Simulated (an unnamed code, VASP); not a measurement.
**TaSi2 in VASP and in the unnamed code**

```
Ta Si
1.0
     4.49317    0.00000    0.00000
    -2.24658    4.13957    0.00000
     0.00000    0.00000    6.55476
Ta Si
3 6
Direct
  0.50000 0.00000 0.00000
  0.50000 0.50000 0.66667
  0.00000 0.50000 0.33333
  0.15827 0.31655 0.00000
  0.84173 0.15827 0.66667
  0.68345 0.84173 0.33333
  0.84173 0.68345 0.00000
  0.15827 0.84173 0.66667
  0.31655 0.15827 0.33333
```

Change from the starting cell: strain -0.0600 x Voigt [1, 0, 0, 0, 0, 0].

Alike in both runs: task single point; functional r2SCAN; k mesh 12 × 12 × 6; occupations gaussian, width 0.15 eV; no spin polarisation.

|  | VASP | unnamed code |
| --- | --- | --- |
| version | VASP 6.6.1 | unnamed code |
| potentials or method | VASP PAW PBE potentials, release 64 (Ta_pv, Si) | scalar-relativistic, plane waves, PAW |
| plane-wave cutoff (eV) | 520 | 500 |
| valence electrons in the cell | 57 | 63 |

```tsv
	VASP	unnamed code	unnamed code less VASP
gap on the k mesh at the Fermi level (eV)	none	none	-
pressure (GPa)	14.3	13.9	-0.38
traceless stress, the component that is largest in VASP (GPa)	15.26	15.28	+0.011
rms of the force components (eV/Å)	0.149	0.152	+0.0034
```

VASP's potentials were made for PBE, not for r2SCAN. Atom by atom the forces differ by 0.005 eV/Å (rms over components). A gap of «none» marks a metal or a gap that the smearing closes. The functional is the same, so the differences come from potentials, cutoffs and numerics. VASP's potentials hold 57 valence electrons a cell and the unnamed code's 63, so a difference there can come from the potentials and not from the codes.

Spin-orbit coupling is off throughout.

Time and hardware:

- unnamed code: 149 s of wall time on 2 threads of an Arm Neoverse N1, started by `dft run input.yaml --threads 2 --pin off --max-ram 5120MiB --backend cpu --events-out ev --progress --plain --runs-dir out`.

Each time is that of a single run on a shared host, so it is rough. A time includes anything else that the run computed. The unnamed code was a development build.
